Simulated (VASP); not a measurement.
Input of a VASP 6.6.1 run:

POSCAR

```
SnSe
1.0
    4.2853274191      0.0000000000      0.0000000000
    0.0000000000      4.2853274191      0.0000000000
    0.0000000000      0.0000000000     10.9906921300
Sn Se
2 2
Direct
    0.5000000000      0.0000000000      0.3733664360
    0.0000000000      0.5000000000      0.6289082160
    0.5000000000      0.0000000000      0.6160394900
    0.0000000000      0.5000000000      0.3839605100
```

File INCAR.step1:

```
ALGO = Normal
EDIFF = 1E-4
ENCUT = 520
GGA = PE
ISMEAR = 0
LASPH = T
LCHARG = F
LREAL = F
LWAVE = T
NBANDS = 28
NELM = 60
PREC = Accurate
SIGMA = 0.05
```

File INCAR.step2:

```
ALGO = Normal
EDIFF = 1E-6
ENCUT = 520
ISIF = 2
ISMEAR = 0
ISTART = 1
LASPH = T
LCHARG = F
LMIXTAU = T
LREAL = F
LWAVE = F
METAGGA = R2SCAN
NBANDS = 28
NELM = 60
PREC = Accurate
SIGMA = 0.05
```

File KPOINTS:

```
k-points
0
Gamma
  6 6 4
```

Potentials or basis: VASP PAW PBE potentials, release 64 (Sn_d, Se).

The run is started by

```sh
$ cat potpaw_PBE.64/Sn_d/POTCAR potpaw_PBE.64/Se/POTCAR > POTCAR
$ cp INCAR.step1 INCAR
$ mpirun -np 1 vasp_std > vasp.out
$ cp INCAR.step2 INCAR
$ mpirun -np 1 vasp_std > vasp.out
```

Q: Estimate the largest force.

A: 0.107 eV/Å.

Q: Estimate the band gap on the k mesh.

A: 1.77 eV.

Forces on the atoms (eV/Å):
```
Sn   0.000  0.000 -0.107
Sn   0.000  0.000 -0.069
Se   0.000  0.000  0.090
Se   0.000  0.000  0.087
```

Caveat: the cell differs from its parent crystal (all Sn atoms moved +0.013 Å, as atom 1 towards its neighbour atom 3 (Se) at 2.680 Å); there is no dipole correction, which matters where the two faces differ; the PAW data sets were made with another functional, which shifts forces and pressure a little; spin-orbit coupling is left out, which moves the levels of the heavy elements.

Cost: the r2SCAN single point behind this (4 atoms in its input) took 4.6 min on one MPI rank of Intel Xeon Platinum 8559C (Emerald Rapids). The host was shared, so the time is rough.
